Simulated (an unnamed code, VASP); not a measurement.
Hf: VASP beside the unnamed code

INCAR

```
ALGO = Fast
DIPOL = 0.5 0.5 0.500
EDIFF = 1E-7
ENCUT = 520
GGA = PS
IDIPOL = 3
ISIF = 2
ISMEAR = 0
LASPH = T
LCHARG = F
LDIPOL = T
LREAL = F
LWAVE = F
NBANDS = 44
NELM = 100
PREC = Accurate
SIGMA = 0.1
```

The input KPOINTS:

```
k-points
0
Gamma
  10 10 1
```

Contents of POSCAR:

```
Hf
1.0
    3.4906552834      0.0000000000      0.0000000000
    0.0000000000      3.4906552834      0.0000000000
    0.0000000000      0.0000000000     25.4719658503
Hf
7
Direct
    0.5000000000      0.5000000000      0.2944413495
    0.0000000000      0.0000000000      0.3629608997
    0.5000000000      0.5000000000      0.4314804498
    0.0000000000      0.0000000000      0.5000000000
    0.5000000000      0.5000000000      0.5685195502
    0.0000000000      0.0000000000      0.6370391003
    0.5000000000      0.5000000000      0.7055586505
```

Input for the unnamed code:

```yaml
crystal:
  lattice:
    - [3.4906552834, 0.0, 0.0]
    - [0.0, 3.4906552834, 0.0]
    - [0.0, 0.0, 25.4719658503]
  atoms:
    - { symbol: Hf, position: [0.5, 0.5, 0.2944413495] }
    - { symbol: Hf, position: [0.0, 0.0, 0.3629608997] }
    - { symbol: Hf, position: [0.5, 0.5, 0.4314804498] }
    - { symbol: Hf, position: [0.0, 0.0, 0.5] }
    - { symbol: Hf, position: [0.5, 0.5, 0.5685195502] }
    - { symbol: Hf, position: [0.0, 0.0, 0.6370391003] }
    - { symbol: Hf, position: [0.5, 0.5, 0.7055586505] }
basis:
  ecutwfc: 420
kpoints:
  mp_grid: { grid: [10, 10, 1] }
hamiltonian:
  xc: pbesol
scf:
  occupations: { method: gaussian, width: 0.1 }
output:
  forces: true
  stress: true
  eigenvalues: true
efield:
  axis: 3
  dipole_correction: true
```

Alike in both runs: task single point; functional PBEsol; k mesh 10 × 10 × 1; occupations gaussian, width 0.1 eV; no spin polarisation.

|  | VASP | unnamed code |
| --- | --- | --- |
| version | VASP 6.6.1 | unnamed code |
| potentials or method | VASP PAW PBE potentials, release 64 (Hf_pv) | scalar-relativistic, plane waves, PAW |
| plane-wave cutoff (eV) | 520 | 420 |
| valence electrons in the cell | 70 | 182 |

|  | VASP | unnamed code | unnamed code less VASP |
| --- | --- | --- | --- |
| gap on the k mesh at the Fermi level (eV) | none | none | - |
| rms of the force components (eV/Å) | 0.223 | 0.211 | -0.0120 |

VASP's potentials were made for PBE, not for PBEsol. Atom by atom the forces differ by 0.013 eV/Å (rms over components). A gap of «none» marks a metal or a gap that the smearing closes. VASP's potentials hold 70 valence electrons a cell and the unnamed code's 182, so a difference there can come from the potentials and not from the codes. The unnamed code's warnings: vacuum density over bound.

Spin-orbit coupling is off throughout.
